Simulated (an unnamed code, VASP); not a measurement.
# P3C2 in VASP and in the unnamed code

```xyz
5
Lattice="4.2342 0.0000 0.0000 -2.1171 3.6669 0.0000 0.0000 0.0000 5.1994" Properties=species:S:1:pos:R:3 pbc="T T T"
P     0.0000    0.0000    3.8757
P     0.0000    0.0000    1.3238
P     2.1171    1.2223    0.0000
C     2.1171    1.2223    2.5997
C     0.0000    2.4446    0.0000
```

Change from the starting cell: species swapped into the Fe3Ge2 type (P-6m2, No. 187).

Alike in both runs: task relaxation of cell and atoms; functional PBE; k mesh 6 × 6 × 4; occupations gaussian, width 0.1 eV; no spin polarisation.

|  | VASP | unnamed code |
| --- | --- | --- |
| version | VASP 6.6.1 | unnamed code |
| potentials or method | VASP PAW PBE potentials, release 64 (P, C), cutoff 600 eV | scalar-relativistic, plane waves, PAW |
| valence electrons in the cell | 23 | 23 |

```tsv
	VASP	unnamed code	unnamed code less VASP
gap on the k mesh at the Fermi level, each at its own relaxed structure (eV)	none	none	-
relaxed volume (Å³/atom)	12.30	13.23	+0.926
relaxed cell length with the largest relative difference (Å)	8.197	8.861	+0.6645
```

A gap of «none» marks a metal or a gap that the smearing closes. One of these differences is far larger than is usual between the two programs; its cause wasn't traced.

Noted on VASP's run: the volume moved by over 15 %.

How long it took:

|  | VASP | unnamed code |
| --- | --- | --- |
| wall time | not given | 152 s |
| run on | 1 core | 1 thread |
| processor | Intel Xeon Platinum 8259CL (Skylake/Cascade Lake) | Intel Xeon at 2.5 GHz (Skylake/Cascade Lake) |
| launch command | `mpirun -np 1 vasp_std > vasp.out` | `dft run input.yaml --threads 1 --pin off --max-ram 2560MiB --backend cpu --events-out ev --progress --plain --runs-dir out` |

Each run was timed once on a shared host, so it is rough. The unnamed code's time covers its whole relaxation, of 24 steps. The unnamed code was a development build. These times show the scale of the cost.
